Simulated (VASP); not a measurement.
# NaHF2 (R-3m) in VASP: a series of runs, part 2 of 2

VASP 6.6.1. Earlier steps stand in the parts before.

### Step 3. Single point, PBEsol+D3(BJ)

This run uses another cell than the first one, of 11.82 Å³/atom.

Input file INCAR:

```
ALGO = Normal
EDIFF = 1E-6
ENCUT = 520
GGA = PS
ISIF = 2
ISMEAR = 0
IVDW = 12
LASPH = True
LCHARG = False
LREAL = False
LWAVE = False
NBANDS = 19
NELM = 100
PREC = Accurate
SIGMA = 0.05
```

Input file KPOINTS:

```
k-points
0
Gamma
  9 9 9
```

Input file POSCAR:

```
NaHF2
1.0
    1.7938500000      1.0356797804      4.2401666667
   -1.7938500000      1.0356797804      4.2401666667
    0.0000000000     -2.0713595608      4.2401666667
Na H F
1 1 2
Direct
    0.0000000000      0.0000000000      0.0000000000
    0.5000000000      0.5000000000      0.5000000000
    0.4168825606      0.4168825606      0.4168825606
    0.5831174394      0.5831174394      0.5831174394
```

Potentials or basis: VASP PAW PBE potentials, release 64 (Na_pv, H, F).

On the command line:

```bash
$ cat potpaw_PBE.64/Na_pv/POTCAR potpaw_PBE.64/H/POTCAR potpaw_PBE.64/F/POTCAR > POTCAR
$ mpirun -np 1 vasp_std > vasp.out
```

OUTCAR:

```text
EDIFF = 1E-6
   ENCUT = 520
   GGA = PS
   ISIF = 2
   ISMEAR = 0
   IVDW = 12
   LASPH = True
   LREAL = False
   NELM = 100
   PREC = Accurate
 IVDW          = 12

 ion  position               nearest neighbor table
   1  0.000  0.000  0.000-   4 2.33   4 2.33   3 2.33   3 2.33   4 2.33   3 2.33
   2  0.500  0.500  0.500-   3 1.06   4 1.06
   3  0.417  0.417  0.417-   2 1.06   1 2.33   1 2.33   1 2.33
   4  0.583  0.583  0.583-   2 1.06   1 2.33   1 2.33   1 2.33

  LATTYP: Found a trigonal (rhomboedric) cell.
 ALAT       =     4.7190617491
 COS(alpha) =     0.7110046032

  Lattice vectors:

 A1 = (   1.7938500000,   1.0356797804,   4.2401666667)
 A2 = (  -1.7938500000,   1.0356797804,   4.2401666667)
 A3 = (   0.0000000000,  -2.0713595608,   4.2401666667)

Analysis of symmetry for initial positions (statically):
=====================================================================
 Subroutine PRICEL returns:
 Original cell was already a primitive cell.

 Routine SETGRP: Setting up the symmetry group for a
 trigonal (rhombohedral) supercell.

 Subroutine GETGRP returns: Found 12 space group operations
 (whereof 12 operations were pure point group operations)
 out of a pool of 12 trial point group operations.

The static configuration has the point symmetry D_3d.

Analysis of symmetry for dynamics (positions and initial velocities):
=====================================================================
 Subroutine PRICEL returns:
 Original cell was already a primitive cell.

 Routine SETGRP: Setting up the symmetry group for a
 trigonal (rhombohedral) supercell.

 Subroutine GETGRP returns: Found 12 space group operations
 (whereof 12 operations were pure point group operations)
 out of a pool of 12 trial point group operations.

[... 120 lines left out ...]
   EFERMI_NEDOS =   21; number of points for ismear=-14 and -15
   IALGO  =     38    algorithm
   IMIX   =      4    mixing-type and parameters
     AMIX     =   0.40;   BMIX     =  1.00
     AMIX_MAG =   1.60;   BMIX_MAG =  1.00
  volume/ion in A,a.u.               =      11.82        79.74
  Fermi-wavevector in a.u.,A,eV,Ry     =   1.268724  2.397541 21.900759  1.609660
  Thomas-Fermi vector in A             =   2.401803
   LORBIT       =      0    0 simple, 1 ext, 2 COOP (PROOUT), +10 PAW based schemes
   GGA     = PS    functional components
   LHFCALC =     F    Hartree Fock is set to
   AEXX    =    0.0000 exact exchange contribution
   IVDW    =    12    specifies the selected vdW correction
   LEPSILON=     F    determine dielectric tensor
   LRPA    =     F    only Hartree local field effects (RPA)
 non-spin polarized calculation
 Gauss-broadening in eV      SIGMA  =   0.05
  energy-cutoff  :      520.00
  volume of cell :       47.27
 maximum number of plane-waves:      1303
   NGX = 17   NGY = 17   NGZ = 17

 number of electron      22.0000007 magnetization

 Free energy of the ion-electron system (eV)
  ---------------------------------------------------
  ext. energy  EPLUGINS =         0.00000000
  ---------------------------------------------------
  free energy    TOTEN  =       -17.42352151 eV

  energy without entropy =      -17.42352151  energy(sigma->0) =      -17.42352151

 E-fermi :  -3.3604     XC(G=0):  -8.1686

 val. band max:       -3.6817449374   @ k =  -0.1111   0.1111   0.0000
 cond. band min:       3.0752009720   @ k =   0.0000   0.0000   0.0000
 fundamental gap:      6.7569459093
 Fermi energy:        -3.3604035760

 k-point     1 :       0.0000    0.0000    0.0000
  band No.  band energies     occupation
      1     -24.8471      2.00000
      2     -23.0428      2.00000
      3     -22.1769      2.00000
      4     -22.1769      2.00000
      5     -22.0136      2.00000
      6      -9.2323      2.00000
[... 505 lines left out ...]
      6      -8.7641      2.00000
[... 11 lines left out ...]
     18      16.6215      0.00000
     19      17.0915      0.00000

 [... further k-points ...]

------------------------ aborting loop because EDIFF is reached ----------------------------------------

 Edisp (eV)   -0.28076

 E8    (eV) :    -0.1674

  FORCE on cell =-STRESS in cart. coord.  units (eV):
  Direction    XX          YY          ZZ          XY          YZ          ZX
  --------------------------------------------------------------------------------------
  -------------------------------------------------------------------------------------
  Total      -0.62652    -0.62652     6.87176     0.00000     0.00000     0.00000
  in kB     -21.23738   -21.23738   232.93409     0.00000     0.00000     0.00000
  external pressure =       63.49 kB  Pullay stress =        0.00 kB

 VOLUME and BASIS-vectors are now :
 -----------------------------------------------------------------------------
  energy-cutoff  :      520.00
  volume of cell :       47.27
      direct lattice vectors                 reciprocal lattice vectors
     1.793850000  1.035679780  4.240166667     0.278730106  0.160924902  0.078613262
    -1.793850000  1.035679780  4.240166667    -0.278730106  0.160924902  0.078613262
     0.000000000 -2.071359561  4.240166667     0.000000000 -0.321849803  0.078613262

 POSITION                                       TOTAL-FORCE (eV/Angst)
 -----------------------------------------------------------------------------------
      0.00000      0.00000      0.00000         0.000000     -0.000000      0.000000
      0.00000      0.00000      6.36025         0.000000      0.000000      0.000000
      0.00000      0.00000      5.30295         0.000000      0.000000     -3.102915
      0.00000      0.00000      7.41755         0.000000     -0.000000      3.102915
 -----------------------------------------------------------------------------------
    total drift:                               -0.000000     -0.000000      0.000000

  FREE ENERGIE OF THE ION-ELECTRON SYSTEM (eV)
  ---------------------------------------------------
  free  energy   TOTEN  =       -17.7042774698 eV

  energy  without entropy=      -17.7042774698  energy(sigma->0) =      -17.70427747
```

OSZICAR:

```text
N       E                     dE             d eps       ncg     rms          rms(c)
DAV:   1     0.200473940728E+03    0.20047E+03   -0.12111E+04  3274   0.127E+03
DAV:   2    -0.409034332871E+01   -0.20456E+03   -0.19342E+03  3498   0.371E+02
DAV:   3    -0.185069981860E+02   -0.14417E+02   -0.14364E+02  3842   0.972E+01
DAV:   4    -0.186872815425E+02   -0.18028E+00   -0.18020E+00  3932   0.116E+01
DAV:   5    -0.186896039995E+02   -0.23225E-02   -0.23224E-02  3642   0.127E+00    0.670E+00
DAV:   6    -0.174359068554E+02    0.12537E+01   -0.36769E+00  3671   0.147E+01    0.220E+00
DAV:   7    -0.174139597827E+02    0.21947E-01   -0.68637E-02  3673   0.225E+00    0.140E+00
DAV:   8    -0.174209305929E+02   -0.69708E-02   -0.36823E-02  3613   0.221E+00    0.212E-01
DAV:   9    -0.174221456792E+02   -0.12151E-02   -0.33206E-03  3857   0.453E-01    0.957E-02
DAV:  10    -0.174235132878E+02   -0.13676E-02   -0.11297E-03  3323   0.294E-01    0.286E-02
DAV:  11    -0.174235116510E+02    0.16368E-05   -0.23549E-05  3765   0.539E-02    0.157E-02
DAV:  12    -0.174235215505E+02   -0.98995E-05   -0.12647E-05  3425   0.362E-02    0.479E-03
DAV:  13    -0.174235215105E+02    0.39992E-07   -0.19011E-06  3145   0.140E-02
   1 F= -.17704277E+02 E0= -.17704277E+02  d E =-.283789E-21
```

stdout:

```text
POSCAR found type information on POSCAR NaH F
 POSCAR found :  3 types and       4 ions
 scaLAPACK will be used
 -----------------------------------------------------------------------------
|                                                                             |
|                                                                             |
|     You enforced a specific xc type in the INCAR file but a different       |
|     I HOPE YOU KNOW WHAT YOU ARE DOING!                                     |
|                                                                             |
 -----------------------------------------------------------------------------

 LDA part: xc-table for (Slater+PW92), standard interpolation
 POSCAR, INCAR and KPOINTS ok, starting setup
 FFT: planning ... GRIDC
 FFT: planning ... GRID_SOFT
 FFT: planning ... GRID
 WAVECAR not read
 entering main loop
```

Run time: 2.6 min. Hardware: 1 thread of Oxide Virtual Turin-like, shared host; peak memory 0.21 GiB.

Results:

```yaml
Free_energy: -17.7043 eV
Pressure: 6.3 GPa
Largest_force: 3.103 eV/Å
Band_gap_on_the_k_mesh: 6.76 eV (least direct gap 6.77 eV)
Dispersion_energy_per_atom: -0.070 eV
```

Forces on the atoms (eV/Å):
```
Na   0.000  0.000  0.000
H    0.000  0.000  0.000
F    0.000  0.000 -3.103
F    0.000  0.000  3.103
```

Caveat: the stress differs along the axes, from -2 to 23 GPa; the PAW data sets were made with another functional, which shifts forces and pressure a little. Expect the measured gap to be larger: semilocal functionals such as PBEsol lack the derivative discontinuity.
